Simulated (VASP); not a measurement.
Mg3CdSe4, 8 atoms in the cell. It takes space group I4/mmm (No. 139, tetragonal). The conventional cell has a = 5.536 Å, b = 5.536 Å, c = 11.091 Å, α = 90.00°, β = 90.00°, γ = 90.00°. Mg (site symmetry -4m2) has 6 Se at 2.77 Å within 3.6 Å. Mg (site symmetry 4/mmm) has 6 Se at 2.70 to 2.77 Å within 3.6 Å. Within 3.6 Å of Se (site symmetry mmm) lie 4 Mg at 2.77 Å and 2 Cd at 2.77 Å. Within 3.6 Å of Se (site symmetry 4mm) lie 5 Mg at 2.70 to 2.77 Å and 1 Cd at 2.84 Å. Within 3.6 Å of Cd (site symmetry 4/mmm) lie 6 Se at 2.77 to 2.84 Å. 

* Program: VASP 6.6.1
* Task: single point
* Functional: r2SCAN
* Potentials or basis: VASP PAW PBE potentials, release 64 (Mg, Se, Cd)
* Cutoff: 520 eV
* k mesh: 6 × 6 × 6
* Occupations: gaussian, width 0.01 eV
* Spin: no spin polarisation
* Dipole correction: no
* Further INCAR settings: ALGO = Normal; EDIFF = 1e-06; NBANDS = 31

Potentials or basis: VASP PAW PBE potentials, release 64 (Mg, Se, Cd).

Command:

```console
$ cat potpaw_PBE.64/Mg/POTCAR potpaw_PBE.64/Se/POTCAR potpaw_PBE.64/Cd/POTCAR > POTCAR
$ cp INCAR.step1 INCAR
$ mpirun -np 1 vasp_std > vasp.out
$ cp INCAR.step2 INCAR
$ mpirun -np 1 vasp_std > vasp.out
```

Hardware: 1 thread of Intel(R) Xeon(R) 6975P-C (Granite Rapids) (shared host).

How long does it take, and how much memory?

Run time: 6 min on 1 thread of Intel(R) Xeon(R) 6975P-C (Granite Rapids) (shared host), peak memory 0.47 GiB. Counts: k points 30.
